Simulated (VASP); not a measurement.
Wanted: the native input for a VASP 6.6.1 run.

```
Task                   : single point
Functional             : PBE
Potentials or basis    : VASP PAW PBE potentials, release 64 (Li_sv, Ga_d, O)
Cutoff                 : 520 eV
k mesh                 : 6 × 6 × 4
Occupations            : gaussian, width 0.1 eV
Spin                   : no spin polarisation
Dipole correction      : no
Further INCAR settings : ALGO = Normal; EDIFF = 1e-07; NBANDS = 29
```

The structure of LiGaO4 lies in POSCAR:

```
LiGaO4
1.0
    3.3729473800      0.0000000000      0.0000000000
    0.0000000000      3.3729473800      0.0000000000
    0.0000000000      0.0000000000      4.7700679200
Li Ga O
1 1 4
Direct
    0.0000000000      0.0000000000      0.0000000000
    0.5000000000      0.5000000000      0.5000000000
    0.5000000000      0.0000000000      0.2500000000
    0.0000000000      0.5000000000      0.7500000000
    0.5000000000      0.0000000000      0.7500000000
    0.0000000000      0.5000000000      0.2500000000
```

The input as run:

INCAR

```
SYSTEM = LiGaO4
ALGO     = Normal         ! electronic algorithm
EDIFF    = 1E-7           ! SCF threshold, eV
ENCUT    = 520            ! plane-wave cutoff, eV
GGA      = PE             ! functional
ISIF     = 2              ! what is computed and relaxed
ISMEAR   = 0              ! smearing method
LASPH    = .True.         ! aspherical terms in the spheres
LCHARG   = .False.        ! write CHGCAR
LREAL    = .False.        ! projectors in reciprocal space
LWAVE    = .False.        ! write WAVECAR
NBANDS   = 29             ! bands
NELM     = 80             ! most SCF steps
PREC     = Accurate       ! precision mode
SIGMA    = 0.1            ! smearing width, eV
```

KPOINTS

```
k-points
0
Gamma
  6 6 4
  0 0 0
```

Potentials or basis: VASP PAW PBE potentials, release 64 (Li_sv, Ga_d, O).

The run is started by

```bash
$ cat potpaw_PBE.64/Li_sv/POTCAR potpaw_PBE.64/Ga_d/POTCAR potpaw_PBE.64/O/POTCAR > POTCAR
$ mpirun -np 1 vasp_std > vasp.out
```

Results of the run:

```
Largest force          : 0.172 eV/Å
Band gap on the k mesh : zero (bands 20 and 21 overlap by 2.21 eV)
```

Run time: 49 s on 1 thread of Intel(R) Xeon(R) Platinum 8375C CPU @ 2.90GHz (Ice Lake), with other jobs on the host, peak memory 0.19 GiB.
